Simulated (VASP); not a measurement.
Write the native input for VASP 6.6.1 that does the following.

```yaml
Task: relaxation of cell and atoms
Functional: r2SCAN
Potentials_or_basis: VASP PAW PBE potentials, release 64 (Co, O)
Cutoff: 660 eV
k_mesh: 7 × 7 × 7
Occupations: fermi-dirac, width 0.0175 eV
Spin: no spin polarisation
Dipole_correction: no
Further_INCAR_settings: ALGO = Normal; EDIFF = 1e-07; IBRION = 2; EDIFFG = -0.1; NSW = 60; ISIF = 3
```

CoO:

```
Co O
1.0
     2.65146    0.00000    0.00000
     0.00000    2.65146    0.00000
     0.00000    0.00000    2.65146
Co O
1 1
Direct
  0.00000 0.00000 0.00000
  0.50000 0.50000 0.50000
```

One way to write it, as run:

POSCAR

```
CoO
1.0
    2.6514650000      0.0000000000      0.0000000000
    0.0000000000      2.6514650000      0.0000000000
    0.0000000000      0.0000000000      2.6514650000
Co O
1 1
Direct
    0.0000000000      0.0000000000      0.0000000000
    0.5000000000      0.5000000000      0.5000000000
```

INCAR.step1

```
  ALGO = Normal
  EDIFF = 1E-5
  EDIFFG = -0.005
  ENCUT = 660
  GGA = PE
  GGA_COMPAT = F
  IBRION = 2
  ISIF = 3
  ISMEAR = -1
  LASPH = T
  LCHARG = F
  LREAL = F
  LWAVE = T
  NELM = 120
  NELMIN = 4
  NSW = 100
  PREC = Accurate
  SIGMA = 0.0175
```

INCAR.step2

```
  ALGO = Normal
  EDIFF = 1E-7
  EDIFFG = -0.1
  ENCUT = 660
  GGA_COMPAT = F
  IBRION = 2
  ISIF = 3
  ISMEAR = -1
  ISTART = 1
  LASPH = T
  LCHARG = F
  LMIXTAU = T
  LREAL = F
  LWAVE = F
  METAGGA = R2SCAN
  NELM = 120
  NELMIN = 4
  NSW = 60
  PREC = Accurate
  SIGMA = 0.0175
```

KPOINTS

```
k-points
0
Gamma
  7 7 7
```

Potentials or basis: VASP PAW PBE potentials, release 64 (Co, O).

Command:

```bash
$ cat potpaw_PBE.64/Co/POTCAR potpaw_PBE.64/O/POTCAR > POTCAR
$ cp INCAR.step1 INCAR
$ mpirun -np 1 vasp_std > vasp.out
$ cp INCAR.step2 INCAR
$ mpirun -np 1 vasp_std > vasp.out
```

It gave:

```
Relaxed volume                        : 8.09 Å³/atom
Relaxed cell                          : a = 2.529 Å, b = 2.529 Å, c = 2.529 Å, α = 90.00°, β = 90.00°, γ = 90.00°
Space group after relaxing (to 0.1 Å) : Pm-3m (No. 221)
Energy gained by relaxing             : 121.3 meV/atom
Ionic steps                           : 3
Pressure after relaxing               : -0.4 GPa
Band gap on the k mesh                : zero (an odd number of electrons rules out a gap without spin polarisation)
```

Caveat: the PAW data sets were made with another functional, which shifts forces and pressure a little; an odd number of electrons without spin polarisation forces a metal; a magnetic or distorted state may lie lower; the run has no spin polarisation; semilocal functionals often make such compounds metallic where correlation or magnetic order opens a gap, which also shifts bond lengths.

Wall time 110 s on 1 thread of Intel Xeon 8481C, with other jobs on the host, peak memory 0.16 GiB.
